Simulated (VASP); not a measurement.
NbP, 8 atoms in the cell. The structure is orthorhombic, space group Imm2 (No. 44). The conventional cell has a = 3.254 Å, b = 3.337 Å, c = 11.347 Å, α = 90.00°, β = 90.00°, γ = 90.00°. Within 3.4 Å of Nb (site symmetry mm2) lie 6 P at 2.51 to 2.52 Å and 8 Nb at 3.25 to 3.34 Å. Within 3.4 Å of Nb (site symmetry mm2) lie 6 P at 2.50 to 2.51 Å and 8 Nb at 3.25 to 3.34 Å. P (site symmetry mm2) has 6 Nb at 2.50 to 2.51 Å and 8 P at 3.25 to 3.34 Å within 3.4 Å. P (site symmetry mm2) has 6 Nb at 2.51 to 2.52 Å and 8 P at 3.25 to 3.34 Å within 3.4 Å.  This cell differs from its parent crystal: uniaxial strain along a: -2.0 %.

- Program: VASP 6.6.1
- Task: single point
- Functional: PBEsol
- Potentials or basis: VASP PAW PBE potentials, release 64 (Nb_sv, P)
- Cutoff: 520 eV
- k mesh: 10 × 10 × 4
- Occupations: gaussian, width 0.1 eV
- Spin: no spin polarisation
- Dipole correction: no
- Further INCAR settings: ALGO = Normal; EDIFF = 1e-06; NBANDS = 46

Potentials or basis: VASP PAW PBE potentials, release 64 (Nb_sv, P).

The run is started by

```sh
$ cat potpaw_PBE.64/Nb_sv/POTCAR potpaw_PBE.64/P/POTCAR > POTCAR
$ mpirun -np 1 vasp_std > vasp.out
```

Hardware: 1 thread of Intel Xeon 8259CL (shared host).

Question: How long does it take, and how much memory?

Answer: It took 21 min on 1 thread of Intel Xeon 8259CL, on a shared host, peak memory 0.53 GiB. Counts: scf iterations 15, k points 108.
